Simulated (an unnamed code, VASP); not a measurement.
One calculation of Cs, two programs

INCAR

```
SYSTEM = Cs
  PREC = Accurate
  ENCUT = 600
  EDIFF = 1E-7
  ISMEAR = 0
  SIGMA = 0.1
  LREAL = .False.
  LASPH = .True.
  NELM = 100
  ALGO = Fast
  ISIF = 3
  LWAVE = .False.
  LCHARG = .False.
  GGA = PS
  IBRION = 2
  NSW = 100
  EDIFFG = -0.01
```

The input KPOINTS:

```
Automatic mesh
0
Gamma
  12 12 12
  0 0 0
```

The input POSCAR:

```
Cs
1.0
    3.5699470084      2.0611098663      2.6198635894
   -3.5699470084      2.0611098663      2.6198635894
    0.0000000000     -4.1222197326      2.6198635894
Cs
1
Direct
    0.5000000000      0.5000000000      0.5000000000
```

Input for the unnamed code:

```yaml
crystal:
  lattice:
    - [3.5699470084, 2.0611098663, 2.6198635894]
    - [-3.5699470084, 2.0611098663, 2.6198635894]
    - [0.0, -4.1222197326, 2.6198635894]
  atoms:
    - { symbol: Cs, position: [0.5, 0.5, 0.5] }
basis:
  ecutwfc: 420
kpoints:
  mp_grid: { grid: [12, 12, 12] }
hamiltonian:
  xc: pbesol
scf:
  occupations: { method: gaussian, width: 0.1 }
output:
  forces: true
  stress: true
  eigenvalues: true
relax:
  adjacent_minimum: "off"
  f_tol: 0.01
  max_steps: 80
  cell: { stress_tol: 0.05 }
```

Alike in both runs: task relaxation of cell and atoms; functional PBEsol; k mesh 12 × 12 × 12; occupations gaussian, width 0.1 eV; no spin polarisation.

```csv
,VASP,unnamed code
version,VASP 6.6.1,unnamed code
potentials or method,"VASP PAW PBE potentials, release 64 (Cs_sv)","scalar-relativistic, plane waves, PAW"
plane-wave cutoff (eV),600,420
valence electrons in the cell,9,9
```

|  | VASP | unnamed code | unnamed code less VASP |
| --- | --- | --- | --- |
| gap on the k mesh at the Fermi level, each at its own relaxed structure (eV) | none | none | - |
| relaxed volume (Å³/atom) | 108.58 | 107.34 | -1.244 |
| relaxed length of the cell vector where the two differ most in proportion (Å) | 5.206 | 5.165 | -0.0409 |

VASP's potentials were made for PBE, not for PBEsol. A gap of «none» marks a metal or a gap that the smearing closes.

Spin-orbit coupling is off throughout.
